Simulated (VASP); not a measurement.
The system is Be.

```xyz
1
Lattice="2.1730 0.0000 0.0000 0.0000 2.1730 0.0000 0.0000 0.0000 2.1730" Properties=species:S:1:pos:R:3 pbc="T T T"
Be    0.0000    0.0000    0.0000
```

Base run:

```yaml
Program: VASP 6.6.1
Functional: PBEsol
Potentials_or_basis: VASP PAW PBE potentials, release 64 (Be)
Cutoff: 600 eV
k_mesh: 15 × 15 × 15
Occupations: fermi-dirac, width 0.05 eV
Spin: no spin polarisation
```

Its results: band gap on the k mesh zero (band 1 reaches 9.66 eV, above the bottom of band 2 at 3.28 eV); pressure -0.6 GPa.

Question: The run is repeated on the same cell with these changes: functional from PBEsol to PBE. What comes out?

Answer: Band gap on the k mesh zero (band 1 reaches 9.66 eV, above the bottom of band 2 at 3.27 eV); pressure 0.1 GPa.

PBE binds less tightly than PBEsol, so the same cell stands under more pressure.

Caveats: the PAW data sets were made with another functional, which shifts forces and pressure a little (some runs).

Wall-clock times: PBEsol single point, 9.4 s; PBE single point, 9.8 s. They ran on one MPI rank of Intel Xeon Platinum 8259CL (Skylake/Cascade Lake). Launch command: `mpirun -np 1 vasp_std > vasp.out`. Each time covers all that its run computed. The hosts were shared with other jobs.
